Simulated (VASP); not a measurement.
# SnC2: relaxation of cell and atoms with PBEsol

SnC2:

```xyz
3
Lattice="-1.7239 2.2228 2.4383 1.7239 -2.2228 2.4383 1.7239 2.2228 -2.4383" Properties=species:S:1:pos:R:3 pbc="T T T"
Sn    0.0000    0.0000    0.0000
C     1.7239    1.6504    0.0000
C     0.0000    0.5724    2.4383
```

| Property | Result |
| --- | --- |
| Program | VASP 6.6.1 |
| Task | relaxation of cell and atoms |
| Functional | PBEsol |
| Potentials or basis | VASP PAW PBE potentials, release 64 (Sn_d, C) |
| Cutoff | 600 eV |
| k mesh | 8 × 8 × 8 |
| Occupations | gaussian, width 0.1 eV |
| Spin | no spin polarisation |
| Dipole correction | no |
| Further INCAR settings | ALGO = Normal; EDIFF = 1e-06; IBRION = 2; EDIFFG = -0.05; NSW = 100; ISIF = 3 |

* Relaxed volume: 13.82 Å³/atom
* Relaxed cell: a = 3.948 Å, b = 3.948 Å, c = 3.948 Å, α = 129.18°, β = 113.96°, γ = 87.83°
* Space group after relaxing (to 0.1 Å): Immm (No. 71)
* Pressure after relaxing: -0.1 GPa
* Largest force after relaxing: 0.012 eV/Å
* Band gap on the k mesh: zero (bands 11 and 12 overlap by 1.99 eV)

Forces in eV/Å, atoms in the order of the input:
```
Sn   0.000  0.000  0.000
C    0.000 -0.012  0.000
C    0.000  0.012  0.000
```

Stress tensor (GPa, compression positive):
```
 0.09  0.00  0.00
 0.00  0.15  0.00
 0.00  0.00 -0.44
```

Final structure:
```yaml
crystal:
  lattice:
    - [-1.69404, 2.15142, 2.84409]
    - [1.69404, -2.15142, 2.84409]
    - [1.69404, 2.15142, -2.84409]
  atoms:
    - { symbol: Sn, position: [0.00000, 0.00000, 0.00000] }
    - { symbol: C, position: [0.34509, 0.50000, 0.84509] }
    - { symbol: C, position: [0.65491, 0.50000, 0.15491] }
```

Levels at points of the mesh, in eV from the Fermi level:
```
           k point  band 7  band 8  band 9  band 10  band 11  band 12  band 13  band 14  band 15
(0.00, 0.00, 0.00)   -8.99   -7.10   -3.84    -3.45     0.42     2.26     2.62     2.68     6.47
(0.50, 0.00, 0.00)  -11.80   -4.72   -4.20    -3.13    -1.48    -0.30     1.64     4.16     5.99
(0.00, 0.50, 0.00)   -9.36   -7.08   -5.88    -3.80    -2.25     0.51     0.92     2.70     7.38
(0.50, 0.50, 0.00)   -9.66   -7.21   -6.45    -4.96    -2.55     0.33     4.14     5.96     6.33
(0.50, 0.50, 0.50)   -9.00   -8.45   -7.61    -4.75     1.06     3.38     3.89     4.73     5.37
```

It took 26 min on 1 thread of Intel(R) Xeon(R) Platinum 8259CL CPU @ 2.50GHz (Skylake/Cascade Lake) (shared host), peak memory 0.23 GiB.

Caveat: the PAW data sets were made with another functional, which shifts forces and pressure a little; spin-orbit coupling is left out, which moves the levels of the heavy elements.
